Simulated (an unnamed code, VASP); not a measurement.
Zr2B3 in VASP and in the unnamed code

```
Zr B
1.0
     3.69532    0.00000    0.00000
    -1.84766    3.20024    0.00000
     0.00000    0.00000    4.53772
Zr B
2 3
Direct
  0.66667 0.33333 0.50000
  0.33333 0.66667 0.00000
  0.00000 0.00000 0.74540
  0.00000 0.00000 0.25460
  0.66667 0.33333 0.00000
```

Change from the starting cell: species swapped into the Fe3Ge2 type (P-6m2, No. 187).

Alike in both runs: task relaxation of cell and atoms; functional PBE; k mesh 6 × 6 × 4; occupations gaussian, width 0.1 eV; no spin polarisation.

|  | VASP | unnamed code |
| --- | --- | --- |
| version | VASP 6.6.1 | unnamed code |
| potentials or method | VASP PAW PBE potentials, release 64 (Zr_sv, B), cutoff 600 eV | scalar-relativistic, plane waves, PAW |
| valence electrons in the cell | 33 | 33 |

The unnamed code gave:

| Item | Value |
| --- | --- |
| gap on the k mesh at the Fermi level, each at its own relaxed structure (eV) | none |
| relaxed volume (Å³/atom) | 13.14 |
| relaxed cell length with the largest relative difference (Å) | 4.979 |

What did VASP give for the same quantities?

gap on the k mesh at the Fermi level, each at its own relaxed structure (eV): none; relaxed volume (Å³/atom): 13.17; relaxed cell length with the largest relative difference (Å): 4.985.

A gap of «none» marks a metal or a gap that the smearing closes.

Noted on VASP's run: the volume moved by over 15 %.

Time and hardware:

- unnamed code: 31 s of wall time on 1 thread of an Intel Xeon at 2.7 GHz, started by `dft run input.yaml --threads 1 --pin off --max-ram 2560MiB --backend cpu --events-out ev --progress --plain --runs-dir out`.

Each run was timed once on a host shared with other jobs, which can slow it. The unnamed code's time covers its whole relaxation, of 10 steps. The unnamed code was a development build. These times show the scale of the cost.
